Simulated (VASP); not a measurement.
Write the native input for VASP 6.6.1 that does the following.

* Task: single point
* Functional: LDA
* Potentials or basis: VASP PAW LDA potentials, release 64 (Sb, N, Zn)
* Cutoff: 600 eV
* k mesh: 8 × 8 × 8, shifted
* Occupations: fermi-dirac, width 0.15 eV
* Spin: no spin polarisation
* Dipole correction: no
* Further INCAR settings: ALGO = Normal; EDIFF = 1e-06; NBANDS = 31

The structure of Zn3SbN lies in POSCAR:

```
Zn3SbN
1.0
    4.1942000000      0.0000000000      0.0000000000
    0.0000000000      4.1942000000      0.0000000000
    0.0000000000      0.0000000000      4.1942000000
Sb N Zn
1 1 3
Direct
    0.0000000000      0.0000000000      0.0000000000
    0.5000000000      0.5000000000      0.5000000000
    0.5000000000      0.5000000000      0.0000000000
    0.5000000000      0.0000000000      0.5000000000
    0.0000000000      0.5000000000      0.5000000000
```

These files were run (other wordings do the same):

INCAR

```
SYSTEM = Zn3SbN
PREC = Accurate
ENCUT = 600
EDIFF = 1E-6
ISMEAR = -1
SIGMA = 0.15
LREAL = .False.
LASPH = .True.
NELM = 120
ALGO = Normal
ISIF = 2
LWAVE = .False.
LCHARG = .False.
GGA = CA
NBANDS = 31
GGA_COMPAT = .False.
```

KPOINTS

```
Automatic mesh
0
Gamma
  8 8 8
  0.5 0.5 0.5
```

Potentials or basis: VASP PAW LDA potentials, release 64 (Sb, N, Zn).

Run with:

```sh
$ cat potpaw_LDA.64/Sb/POTCAR potpaw_LDA.64/N/POTCAR potpaw_LDA.64/Zn/POTCAR > POTCAR
$ mpirun -np 1 vasp_std > vasp.out
```

It gave:

| Item | Value |
| --- | --- |
| Pressure | -0.3 GPa |
| Band gap on the k mesh | 0.24 eV (least direct gap 0.61 eV) |

Caveat: semilocal functionals underestimate gaps, and a narrow one can read as zero; spin-orbit coupling is left out, which moves the levels of the heavy elements; a shifted mesh leaves out Γ, where band edges can lie.

Run time: 38 s on 1 thread of Intel(R) Xeon(R) Processor (Emerald Rapids) (shared host), peak memory 0.2 GiB.
